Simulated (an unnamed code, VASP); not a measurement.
## Ta: VASP beside the unnamed code

POSCAR

```
Ta
1.0
   -1.6522866616      1.6688095282      1.6522866616
    1.6522866616     -1.6688095282      1.6522866616
    1.6522866616      1.6688095282     -1.6522866616
Ta
1
Direct
    0.0000000000      0.0000000000      0.0000000000
```

Contents of INCAR.step1:

```
SYSTEM = Ta
PREC = Accurate ; ENCUT = 520
ISMEAR = 0 ; SIGMA = 0.15
LREAL = .False. ; LASPH = .True.
NELM = 80 ; NBANDS = 12
GGA = PE ; ALGO = Normal
EDIFF = 1E-4 ; LWAVE = .True.
LCHARG = .False.
```

INCAR.step2

```
SYSTEM = Ta
PREC = Accurate ; ENCUT = 520
EDIFF = 1E-6 ; ISMEAR = 0
SIGMA = 0.15 ; LREAL = .False.
LASPH = .True. ; NELM = 80
ALGO = Normal ; ISIF = 2
LWAVE = .False. ; LCHARG = .False.
METAGGA = R2SCAN ; LMIXTAU = .True.
NBANDS = 12 ; ISTART = 1
```

File KPOINTS:

```
regular mesh
0
Gamma
  26 26 26
  0 0 0
```

Input for the unnamed code:

```yaml
crystal:
  lattice:
    - [-1.6522866616, 1.6688095282, 1.6522866616]
    - [1.6522866616, -1.6688095282, 1.6522866616]
    - [1.6522866616, 1.6688095282, -1.6522866616]
  atoms:
    - { symbol: Ta, position: [0.0, 0.0, 0.0] }
basis:
  ecutwfc: 500
kpoints:
  mp_grid: { grid: [26, 26, 26] }
hamiltonian:
  xc: r2scan
scf:
  occupations: { method: gaussian, width: 0.15 }
output:
  forces: true
  stress: true
  eigenvalues: true
```

Change from the starting cell: strain +0.0100 x Voigt [0, 1, 0, 0, 0, 0], atoms carried along.

Alike in both runs: task single point; functional r2SCAN; k mesh 26 × 26 × 26; occupations gaussian, width 0.15 eV; no spin polarisation.

```csv
,VASP,unnamed code
version,VASP 6.6.1,unnamed code
potentials or method,"VASP PAW PBE potentials, release 64 (Ta_pv)","scalar-relativistic, plane waves, PAW"
plane-wave cutoff (eV),520,500
valence electrons in the cell,11,13
```

|  | VASP | unnamed code | unnamed code less VASP |
| --- | --- | --- | --- |
| gap on the k mesh at the Fermi level (eV) | none | none | - |
| pressure (GPa) | -1.2 | -1.8 | -0.60 |
| traceless stress, the component that is largest in VASP (GPa) | -0.75 | -0.75 | -0.003 |

VASP's potentials were made for PBE, not for r2SCAN. A gap of «none» marks a metal or a gap that the smearing closes. The functional is the same, so the differences come from potentials, cutoffs and numerics. VASP's potentials hold 11 valence electrons a cell and the unnamed code's 13, so a difference there can come from the potentials and not from the codes.

Spin-orbit coupling is off throughout.

Run times:

|  | VASP | unnamed code |
| --- | --- | --- |
| wall time | not given | 19 s |
| run on | 1 core | 1 thread |
| processor | Intel Xeon 6975P-C (Granite Rapids) | Intel Xeon Platinum 8488C (Sapphire Rapids) |
| launch command | `mpirun -np 1 vasp_std > vasp.out` | `dft run input.yaml --threads 1 --pin off --max-ram 2560MiB --backend cpu --events-out ev --progress --plain --runs-dir out` |

Each run was timed once on a shared host, so it is rough. A time includes anything else that the run computed. The unnamed code was a development build.
